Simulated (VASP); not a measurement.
Wanted: the native input for a VASP 6.6.1 run.

```
Task                   : single point
Functional             : LDA
Potentials or basis    : VASP PAW LDA potentials, release 64 (Sc_sv, Pd)
Cutoff                 : 500 eV
k mesh                 : 6 × 6 × 6
Occupations            : gaussian, width 0.1 eV
Spin                   : no spin polarisation
Dipole correction      : no
Further INCAR settings : ALGO = Normal; EDIFF = 1e-06; NBANDS = 28
```

The structure of ScPd3 lies in POSCAR:

```
ScPd3
1.0
    3.9820000000      0.0000000000      0.0000000000
    0.0000000000      3.9820000000      0.0000000000
    0.0000000000      0.0000000000      3.9820000000
Sc Pd
1 3
Direct
    0.0000000000      0.0000000000      0.0000000000
    0.0000000000      0.5000000000      0.5000000000
    0.5000000000      0.0000000000      0.5000000000
    0.5000000000      0.5000000000      0.0000000000
```

These files were run (other wordings do the same):

INCAR

```
SYSTEM = ScPd3
ALGO = Normal ; EDIFF = 1E-6
ENCUT = 500 ; GGA_COMPAT = .FALSE.
ISIF = 2 ; ISMEAR = 0
LASPH = .TRUE. ; LCHARG = .FALSE.
LREAL = .FALSE. ; LWAVE = .FALSE.
NBANDS = 28 ; NELM = 120
PREC = Accurate ; SIGMA = 0.1
```

KPOINTS

```
k-points
0
G
  6 6 6
  0 0 0
```

Potentials or basis: VASP PAW LDA potentials, release 64 (Sc_sv, Pd).

Run with:

```console
$ cat potpaw_LDA.64/Sc_sv/POTCAR potpaw_LDA.64/Pd/POTCAR > POTCAR
$ mpirun -np 1 vasp_std > vasp.out
```

It gave:

- Pressure: -9.2 GPa
- Band gap on the k mesh: zero (an odd number of electrons rules out a gap without spin polarisation)

Caveat: the cell stands under tension.

Run time: 34 s on 1 thread of Intel Xeon 8481C, with other jobs on the host, peak memory 0.16 GiB.
